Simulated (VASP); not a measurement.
Al3BP4:

```
CELL_PARAMETERS angstrom
5.26810 0.00000 0.00000
0.00000 5.26810 0.00000
0.00000 0.00000 5.26810
ATOMIC_POSITIONS crystal
Al 0.50000 0.00000 0.00000
Al 0.00000 0.00000 0.50000
Al 0.00000 0.50000 0.00000
B 0.00000 0.00000 0.00000
P 0.25007 0.25007 0.25007
P 0.74993 0.74993 0.25007
P 0.74993 0.25007 0.74993
P 0.25007 0.74993 0.74993
```

The cell was generated, and may not be a known phase.

```yaml
Program: VASP 6.6.1
Task: relaxation of cell and atoms
Functional: PBE
Potentials_or_basis: VASP PAW PBE potentials, release 64 (Al, B, P)
Cutoff: 500 eV
k_mesh: 3 × 3 × 3
Occupations: gaussian, width 0.2 eV
Spin: no spin polarisation
```

At the start: pressure 6.7 GPa; volume 18.28 Å³/atom.

Task: How do energy, volume and symmetry change on relaxing?

Result: Over 10 steps the energy falls by 123.3 meV/atom and the volume is 22.82 Å³/atom (+24.9 %); space group P-43m (No. 215, to 0.1 Å) before and after.

Step by step:
```csv
step,energy change (eV),largest force (eV/Å),pressure (GPa),volume (Å³)
1,0.0000,0.4244,6.65,146.21
2,-0.2535,1.1838,-2.31,162.85
3,-0.2692,1.0472,-0.78,159.33
4,-0.4696,0.9037,-0.61,162.52
5,-0.8884,0.3651,0.30,172.34
6,-0.3373,2.0607,4.44,193.16
7,-0.9641,0.0010,1.18,176.39
8,-0.9703,0.1343,1.42,177.99
9,-0.9389,0.2386,-2.20,190.71
10,-0.9865,0.0065,-0.02,182.59
```

Final structure:
```
Al B P
1.0
     5.67321    0.00000    0.00000
     0.00000    5.67321    0.00000
     0.00000    0.00000    5.67321
Al B P
3 1 4
Direct
  0.50000 0.00000 0.00000
  0.00000 0.00000 0.50000
  0.00000 0.50000 0.00000
  0.00000 0.00000 0.00000
  0.21325 0.21325 0.21325
  0.78675 0.78675 0.21325
  0.78675 0.21325 0.78675
  0.21325 0.78675 0.78675
```

Caveat: the volume moved by over 15 % at a fixed basis, so the end points are rough.

The PBE cell relaxation behind this (8 atoms in its input) took 2.6 min of wall time on one MPI rank of Intel Xeon 8481C. Launch command: `mpirun -np 1 vasp_std > vasp.out`. The host was shared, so the time is rough.
